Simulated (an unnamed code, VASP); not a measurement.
**TaBi: VASP beside the unnamed code**

INCAR

```
ALGO     = Fast           # electronic algorithm
EDIFF    = 1E-7           # SCF threshold, eV
ENCUT    = 520            # plane-wave cutoff, eV
GGA      = PE             # functional
ISIF     = 2              # what is computed and relaxed
ISMEAR   = 0              # smearing method
LASPH    = True           # aspherical terms in the spheres
LCHARG   = False          # write CHGCAR
LREAL    = False          # projectors in reciprocal space
LWAVE    = False          # write WAVECAR
NBANDS   = 20             # bands
NELM     = 60             # most SCF steps
PREC     = Accurate       # precision mode
SIGMA    = 0.05           # smearing width, eV
```

File KPOINTS:

```
k-points
0
Gamma
  10 10 10
```

The input POSCAR:

```
TaBi
1.0
   -0.0194602930      3.2630025057      3.2895332383
    3.1971343094     -0.0024173218      3.2724902670
    3.1792458285      3.2280710535      0.0154711591
Ta Bi
1 1
Direct
    0.0227675634     -0.0173002612      0.0090955147
    0.2272324366      0.2673002612      0.2409044853
```

Input for the unnamed code:

```yaml
crystal:
  lattice:
    - [-0.019460293, 3.2630025057, 3.2895332383]
    - [3.1971343094, -0.0024173218, 3.272490267]
    - [3.1792458285, 3.2280710535, 0.0154711591]
  atoms:
    - { symbol: Ta, position: [0.0227675634, -0.0173002612, 0.0090955147] }
    - { symbol: Bi, position: [0.2272324366, 0.2673002612, 0.2409044853] }
basis:
  ecutwfc: 420
  ecutrho_ratio: 4
kpoints:
  mp_grid: { grid: [10, 10, 10] }
hamiltonian:
  xc: pbe
scf:
  occupations: { method: gaussian, width: 0.05 }
output:
  forces: true
  stress: true
  eigenvalues: true
```

Change from the starting cell: all atoms moved at random (sigma 0.1 Å), cell strained at random (1 %).

Alike in both runs: task single point; functional PBE; k mesh 10 × 10 × 10; occupations gaussian, width 0.05 eV; no spin polarisation.

```csv
,VASP,unnamed code
version,VASP 6.6.1,unnamed code
potentials or method,"VASP PAW PBE potentials, release 64 (Ta_pv, Bi_d)","scalar-relativistic, plane waves, PAW"
plane-wave cutoff (eV),520,420
valence electrons in the cell,26,28
```

The unnamed code gave:

* gap on the k mesh at the Fermi level (eV): none
* pressure (GPa): 0.6
* traceless stress, the component that is largest in VASP (GPa): 6.90
* rms of the force components (eV/Å): 0.850

Estimate VASP's values.

gap on the k mesh at the Fermi level (eV): none; pressure (GPa): 0.5; traceless stress, the component that is largest in VASP (GPa): 6.87; rms of the force components (eV/Å): 0.847.

Atom by atom the forces differ by 0.003 eV/Å (rms over components). A gap of «none» marks a metal or a gap that the smearing closes. With one functional, cell and mesh, what is left measures potentials, basis and numerics. VASP's potentials hold 26 valence electrons a cell and the unnamed code's 28, so a difference there can come from the potentials and not from the codes.

Neither program's run includes spin-orbit coupling.

Time and hardware:

|  | VASP | unnamed code |
| --- | --- | --- |
| wall time | not given | 28 s |
| run on | 1 core | 2 threads |
| processor | AMD EPYC 7R43 (Zen 3) | Arm Neoverse V2 |
| launch command | `mpirun -np 1 vasp_std > vasp.out` | `dft run input.yaml --threads 2 --pin off --max-ram 2662MiB --backend cpu --events-out ev --progress --plain --runs-dir out` |

Each time is that of a single run on a host shared with other jobs, which can slow it. A time includes anything else that the run computed. The unnamed code was a development build. These times show the scale of the cost.
